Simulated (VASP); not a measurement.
# Bi2Cl3 (P-3m1) in VASP: single point with PBE

Aim: the single point of Bi2Cl3 with PBE.

All numbers are computed with VASP 6.6.1; they aren't measurements. Logs are shortened: lines on timing, memory, paths and dates and some standing lists are left out, and cuts for length are marked.

### 1 The cell of the first run

Symmetry: P-3m1, No. 164, trigonal system. Conventional cell: a = 4.776 Å, b = 4.776 Å, c = 7.702 Å, α = 90.00°, β = 90.00°, γ = 120.00°. Within 4.1 Å of Bi (site symmetry 3m) lie 8 Cl at 3.01 to 4.01 Å and 3 Bi at 3.66 Å. Within 4.0 Å of Cl (site symmetry -3m) lie 6 Bi at 3.01 Å and 6 Cl at 3.71 Å. Cl (site symmetry 3m) has 5 Bi at 3.04 to 4.01 Å and 6 Cl at 3.71 to 3.89 Å within 4.1 Å.

### 2 Single point, PBE

INCAR

```
PREC = Accurate
ENCUT = 520
EDIFF = 1E-7
ISMEAR = 0
SIGMA = 0.1
LREAL = F
LASPH = T
NELM = 80
ALGO = Normal
ISIF = 2
LWAVE = F
LCHARG = F
GGA = PE
NBANDS = 34
```

KPOINTS

```
regular mesh
0
Gamma
  12 12 6
```

POSCAR

```
Bi2Cl3
1.0
    4.7758963685      0.0000000000      0.0000000000
   -2.3879481843      4.1360475810      0.0000000000
    0.0000000000      0.0000000000      7.7017838799
Bi Cl
2 3
Direct
    0.3333333333      0.6666666667      0.1565502657
    0.6666666667      0.3333333333      0.8434497343
    0.0000000000      0.0000000000      0.0000000000
    0.3333333333      0.6666666667      0.6776832933
    0.6666666667      0.3333333333      0.3223167067
```

Potentials or basis: VASP PAW PBE potentials, release 64 (Bi_d, Cl).

On the command line:

```console
> cat potpaw_PBE.64/Bi_d/POTCAR potpaw_PBE.64/Cl/POTCAR > POTCAR
> mpirun -np 1 vasp_std > vasp.out
```

OUTCAR:

```text
PREC = Accurate
   ENCUT = 520
   EDIFF = 1E-7
   ISMEAR = 0
   LREAL = F
   LASPH = T
   NELM = 80
   ISIF = 2
   GGA = PE

 ion  position               nearest neighbor table
   1  0.333  0.667  0.157-   3 3.01   3 3.01   3 3.01   5 3.04   5 3.04   5 3.04   2 3.66   2 3.66
                             2 3.66
   2  0.667  0.333  0.843-   3 3.01   3 3.01   3 3.01   4 3.04   4 3.04   4 3.04   1 3.66   1 3.66
                             1 3.66
   3  0.000  0.000  0.000-   1 3.01   2 3.01   2 3.01   1 3.01   2 3.01   1 3.01
   4  0.333  0.667  0.678-   2 3.04   2 3.04   2 3.04
   5  0.667  0.333  0.322-   1 3.04   1 3.04   1 3.04

  LATTYP: Found a hexagonal cell.
 ALAT       =     4.7758963685
 C/A-ratio  =     1.6126363065

  Lattice vectors:

 A1 = (   4.7758963685,   0.0000000000,   0.0000000000)
 A2 = (  -2.3879481843,   4.1360475810,   0.0000000000)
 A3 = (   0.0000000000,   0.0000000000,   7.7017838799)

Analysis of symmetry for initial positions (statically):
=====================================================================
 Subroutine PRICEL returns:
 Original cell was already a primitive cell.

 Routine SETGRP: Setting up the symmetry group for a
 hexagonal supercell.

 Subroutine GETGRP returns: Found 12 space group operations
 (whereof 12 operations were pure point group operations)
 out of a pool of 24 trial point group operations.

The static configuration has the point symmetry D_3d.

Analysis of symmetry for dynamics (positions and initial velocities):
=====================================================================
 Subroutine PRICEL returns:
 Original cell was already a primitive cell.

 Routine SETGRP: Setting up the symmetry group for a
 hexagonal supercell.

 Subroutine GETGRP returns: Found 12 space group operations
 (whereof 12 operations were pure point group operations)
 out of a pool of 24 trial point group operations.

The dynamic configuration has the point symmetry D_3d.

 Subroutine INISYM returns: Found 12 space group operations
 (whereof 12 operations are pure point group operations),
 and found     1 'primitive' translations

----------------------------------------------------------------------------------------

                                     Primitive cell

  volume of cell :     152.1359

  direct lattice vectors                    reciprocal lattice vectors
     4.775896368  0.000000000  0.000000000     0.209384778  0.120888358  0.000000000
    -2.387948184  4.136047581  0.000000000     0.000000000  0.241776716  0.000000000
     0.000000000  0.000000000  7.701783880     0.000000000  0.000000000  0.129840049

  length of vectors
     4.775896368  4.775896369  7.701783880     0.241776716  0.241776716  0.129840049

  position of ions in fractional coordinates (direct lattice)
     0.333333333  0.666666667  0.156550266
     0.666666667  0.333333333  0.843449734
     0.000000000  0.000000000  0.000000000
     0.333333333  0.666666667  0.677683293
     0.666666667  0.333333333  0.322316707

  ion indices of the primitive-cell ions
   primitive index   ion index
                 1           1
                 2           2
                 3           3
                 4           4
                 5           5

----------------------------------------------------------------------------------------

 KPOINTS: regular mesh

Automatic generation of k-mesh.
 Grid dimensions read from file:
 generate k-points for:   12   12    6

 Generating k-lattice:

  Cartesian coordinates                     Fractional coordinates (reciprocal lattice)
     0.017448731  0.010074030  0.000000000     0.083333333  0.000000000  0.000000000
     0.000000000  0.020148060  0.000000000     0.000000000  0.083333333  0.000000000
     0.000000000  0.000000000  0.021640008     0.000000000  0.000000000  0.166666667

  Length of vectors
     0.020148060  0.020148060  0.021640008

  Shift w.r.t. Gamma in fractional coordinates (k-lattice)
     0.000000000  0.000000000  0.000000000

 Subroutine IBZKPT returns following result:
 ===========================================

 Found    100 irreducible k-points:

 Following reciprocal coordinates:
            Coordinates               Weight
  0.000000  0.000000  0.000000      1.000000
  0.083333  0.000000  0.000000      6.000000
  0.166667  0.000000  0.000000      6.000000
  0.250000  0.000000  0.000000      6.000000
  0.333333  0.000000  0.000000      6.000000
  0.416667  0.000000  0.000000      6.000000
[... 16 lines left out ...]
  0.166667  0.000000  0.166667      6.000000
  0.000000  0.166667  0.166667      6.000000
 [... further k-points ...]
   k-points           NKPTS =    100   k-points in BZ     NKDIM =    100   number of bands    NBANDS=     34
   number of dos      NEDOS =    301   number of ions     NIONS =      5
   total plane-waves  NPLWV =  77760
   dimension x,y,z NGX =    36 NGY =   36 NGZ =   60
   dimension x,y,z NGXF=    72 NGYF=   72 NGZF=  120
   ions per type =               2   3
   NGX,Y,Z   is equivalent  to a cutoff of  12.53, 12.53, 12.95 a.u.
   NGXF,Y,Z  is equivalent  to a cutoff of  25.06, 25.06, 25.90 a.u.
 SYSTEM =  unknown system
   PREC   = accura    normal or accurate (medium, high low for compatibility)
   ISTART =      0    job   : 0-new  1-cont  2-samecut
   ICHARG =      2    charge: 1-file 2-atom 10-const
   ISPIN  =      1    spin polarized calculation?
   LNONCOLLINEAR =      F non collinear calculations
   LSORBIT =      F    spin-orbit coupling
   LASPH  =      T    aspherical Exc in radial PAW
   ENCUT  =  520.0 eV  38.22 Ry    6.18 a.u.   8.88  8.88 14.32*2*pi/ulx,y,z
   NELM   =     80;   NELMIN=  2; NELMDL= -5     # of ELM steps
   EDIFF  = 0.1E-06   stopping-criterion for ELM
   LREAL  =      F    real-space projection
   EDIFFG = 0.1E-05   stopping-criterion for IOM
   NSW    =      0    number of steps for IOM
   IBRION =     -1    ionic relax: 0-MD 1-quasi-New 2-CG
   NFREE  =      0    steps in history (QN), initial steepest desc. (CG)
   ISIF   =      2    stress and relaxation
   ISYM   =      2    0-nonsym 1-usesym 2-fastsym
   POTIM  = 0.5000    time-step for ionic-motion
   TEBEG  =    0.0;   TEEND  =   0.0 temperature during run
   PSTRESS=    0.0 pullay stress
   NELECT =      51.0000    total number of electrons
   NUPDOWN=      -1.0000    fix difference up-down
   EMIN   =  10.00;   EMAX   =-10.00  energy-range for DOS
   EFERMI =   0.00;   METHOD = LEGACY
   ISMEAR =     0;   SIGMA  =   0.10  broadening in eV -4-tet -1-fermi 0-gaus
   EFERMI_NEDOS =   21; number of points for ismear=-14 and -15
   IALGO  =     38    algorithm
   IMIX   =      4    mixing-type and parameters
     AMIX     =   0.40;   BMIX     =  1.00
     AMIX_MAG =   1.60;   BMIX_MAG =  1.00
  volume/ion in A,a.u.               =      30.43       205.33
  Fermi-wavevector in a.u.,A,eV,Ry     =   1.137246  2.149083 17.596793  1.293328
  Thomas-Fermi vector in A             =   2.273951
   LORBIT       =      0    0 simple, 1 ext, 2 COOP (PROOUT), +10 PAW based schemes
   GGA     = PE    functional components
   LHFCALC =     F    Hartree Fock is set to
   AEXX    =    0.0000 exact exchange contribution
   IVDW    =     0    specifies the selected vdW correction
   LEPSILON=     F    determine dielectric tensor
   LRPA    =     F    only Hartree local field effects (RPA)
 non-spin polarized calculation
 Gauss-broadening in eV      SIGMA  =   0.10
  energy-cutoff  :      520.00
  volume of cell :      152.14
 maximum number of plane-waves:      4140
   NGX = 17   NGY = 17   NGZ = 29

 number of electron      50.9999989 magnetization

 Free energy of the ion-electron system (eV)
  ---------------------------------------------------
  ext. energy  EPLUGINS =         0.00000000
  ---------------------------------------------------
  free energy    TOTEN  =       -14.99839694 eV

  energy without entropy =      -14.98478955  energy(sigma->0) =      -14.99159325

 E-fermi :   4.2970     XC(G=0):  -8.6348

 val. band max:        4.2962981451   @ k =   0.0000   0.2500   0.1667
 cond. band min:       4.3089306347   @ k =   0.1667   0.1667   0.1667
 fundamental gap:      0.0126324895
 Fermi energy:         4.2970384275

 k-point     1 :       0.0000    0.0000    0.0000
  band No.  band energies     occupation
      1     -19.4656      2.00000
      2     -19.4656      2.00000
      3     -19.4643      2.00000
      4     -19.4643      2.00000
      5     -19.3965      2.00000
      6     -19.3965      2.00000
[... 26 lines left out ...]
     33       9.7979      0.00000
     34      10.9318      0.00000

 k-point     2 :       0.0833    0.0000    0.0000
  band No.  band energies     occupation
      1     -19.4668      2.00000
      2     -19.4664      2.00000
      3     -19.4632      2.00000
      4     -19.4624      2.00000
      5     -19.3972      2.00000
      6     -19.3968      2.00000
[... 26 lines left out ...]
     33       9.9067      0.00000
     34      10.9863      0.00000

 k-point     3 :       0.1667    0.0000    0.0000
  band No.  band energies     occupation
      1     -19.4689      2.00000
      2     -19.4667      2.00000
      3     -19.4612      2.00000
      4     -19.4591      2.00000
      5     -19.3992      2.00000
      6     -19.3978      2.00000
[... 26 lines left out ...]
     33      10.3414      0.00000
     34      11.0874      0.00000
[... 704 lines left out ...]
 k-point    23 :       0.1667    0.0000    0.1667
  band No.  band energies     occupation
      1     -19.4689      2.00000
      2     -19.4667      2.00000
      3     -19.4612      2.00000
      4     -19.4591      2.00000
      5     -19.3992      2.00000
      6     -19.3978      2.00000
[... 26 lines left out ...]
     33      10.7009      0.00000
     34      11.1789      0.00000

 k-point    24 :       0.0000    0.1667    0.1667
  band No.  band energies     occupation
      1     -19.4689      2.00000
      2     -19.4667      2.00000
      3     -19.4612      2.00000
      4     -19.4591      2.00000
      5     -19.3992      2.00000
      6     -19.3978      2.00000
[... 26 lines left out ...]
     33      10.3325      0.00000
     34      11.1104      0.00000

 [... further k-points ...]

------------------------ aborting loop because EDIFF is reached ----------------------------------------

  FORCE on cell =-STRESS in cart. coord.  units (eV):
  Direction    XX          YY          ZZ          XY          YZ          ZX
  --------------------------------------------------------------------------------------
  -------------------------------------------------------------------------------------
  Total       -0.0844598     -0.0844598     -0.0638292      0.0000000      0.0000000      0.0000000
  in kB       -0.8894648     -0.8894648     -0.6721992      0.0000000      0.0000000      0.0000000
  external PRESSURE =      -0.8170429 kB  Pullay stress =       0.0000000 kB

 VOLUME and BASIS-vectors are now :
 -----------------------------------------------------------------------------
  energy-cutoff  :      520.00
  volume of cell :      152.14
      direct lattice vectors                 reciprocal lattice vectors
     4.775896368  0.000000000  0.000000000     0.209384778  0.120888358  0.000000000
    -2.387948184  4.136047581  0.000000000     0.000000000  0.241776716  0.000000000
     0.000000000  0.000000000  7.701783880     0.000000000  0.000000000  0.129840049

 POSITION                                       TOTAL-FORCE (eV/Angst)
 -----------------------------------------------------------------------------------
     -0.00000      2.75737      1.20572        -0.000000      0.000000      0.000846
      2.38795      1.37868      6.49607        -0.000000      0.000000     -0.000846
      0.00000      0.00000      0.00000         0.000000      0.000000      0.000000
     -0.00000      2.75737      5.21937         0.000000     -0.000000      0.004158
      2.38795      1.37868      2.48241        -0.000000      0.000000     -0.004158
 -----------------------------------------------------------------------------------
    total drift:                                0.000000      0.000000     -0.000000

  FREE ENERGIE OF THE ION-ELECTRON SYSTEM (eV)
  ---------------------------------------------------
  free  energy   TOTEN  =       -14.9983969378 eV

  energy  without entropy=      -14.9847895549  energy(sigma->0) =      -14.99159325
```

Run time: 12 min. Hardware: 1 thread of Intel Xeon Platinum 8259CL at 2.50GHz (Skylake/Cascade Lake), shared host; peak memory 0.53 GiB.

Results:

```yaml
Free_energy: -14.9984 eV
Pressure: -0.1 GPa
Largest_force: 0.004 eV/Å
Band_gap_on_the_k_mesh: zero (an odd number of electrons rules out a gap without spin polarisation)
```

Forces on the atoms (eV/Å):
```
Bi   0.000  0.000  0.001
Bi   0.000  0.000 -0.001
Cl   0.000  0.000  0.000
Cl   0.000  0.000  0.004
Cl   0.000  0.000 -0.004
```

Levels at points of the mesh, in eV from the Fermi level:
```
           k point  band 21  band 22  band 23  band 24  band 25  band 26  band 27  band 28  band 29  band 30
(0.00, 0.00, 0.00)    -3.78    -3.66    -3.66    -3.11    -1.24    -0.69    -0.69     1.15     1.80     1.80
(0.50, 0.00, 0.00)    -3.76    -3.74    -3.45    -2.96    -0.50     0.75     1.31     1.47     1.79     1.89
(0.00, 0.00, 0.50)    -3.86    -3.86    -3.63    -2.81    -1.63    -0.74    -0.74     0.65     1.95     1.95
(0.50, 0.00, 0.50)    -3.58    -3.49    -3.46    -3.09    -1.04     0.45     1.30     1.48     1.81     2.16
```

Caveat: spin-orbit coupling is left out, which moves the levels of the heavy elements; an odd number of electrons without spin polarisation forces a metal; a magnetic or distorted state may lie lower.
